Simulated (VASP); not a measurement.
Input of a VASP 6.6.1 run:

INCAR

```
  ALGO = Normal
  EDIFF = 1E-6
  ENCUT = 600
  GGA = PE
  GGA_COMPAT = F
  ISIF = 2
  ISMEAR = 0
  LASPH = T
  LCHARG = F
  LREAL = F
  LWAVE = F
  NBANDS = 24
  NELM = 120
  PREC = Accurate
  SIGMA = 0.2
```

KPOINTS

```
k-points
0
Gamma
  3 3 3
```

Contents of POSCAR:

```
Be3Te4
1.0
   -3.3526244913      3.3526244913      3.3526244913
    3.3526244913     -3.3526244913      3.3526244913
    3.3526244913      3.3526244913     -3.3526244913
Be Te
3 4
Direct
    0.0000000000      0.5000000000      0.5000000000
    0.5000000000      0.0000000000      0.5000000000
    0.5000000000      0.5000000000      0.0000000000
    0.5000000000      0.5000000000      0.5000000000
    0.0000000000      0.0000000000      0.5000000000
    0.0000000000      0.5000000000      0.0000000000
    0.5000000000      0.0000000000      0.0000000000
```

Potentials or basis: VASP PAW PBE potentials, release 64 (Be, Te).

Launch:

```sh
$ cat potpaw_PBE.64/Be/POTCAR potpaw_PBE.64/Te/POTCAR > POTCAR
$ mpirun -np 1 vasp_std > vasp.out
```

(1) What does it give for the pressure?

(2) Estimate the band gap on the k mesh.

Results:

(1) -0.5 GPa.

(2) zero (bands 15 and 16 overlap by 1.66 eV).

Caveat: the k points lie up to 0.44 Å⁻¹ apart, too coarse for converged energies and pressures of a metal; spin-orbit coupling is left out, which moves the levels of the heavy elements.

Cost: the PBE single point behind this (7 atoms in its input) took 32 s (wall time) on one MPI rank of AMD EPYC (Zen 3). The host was shared with other jobs.
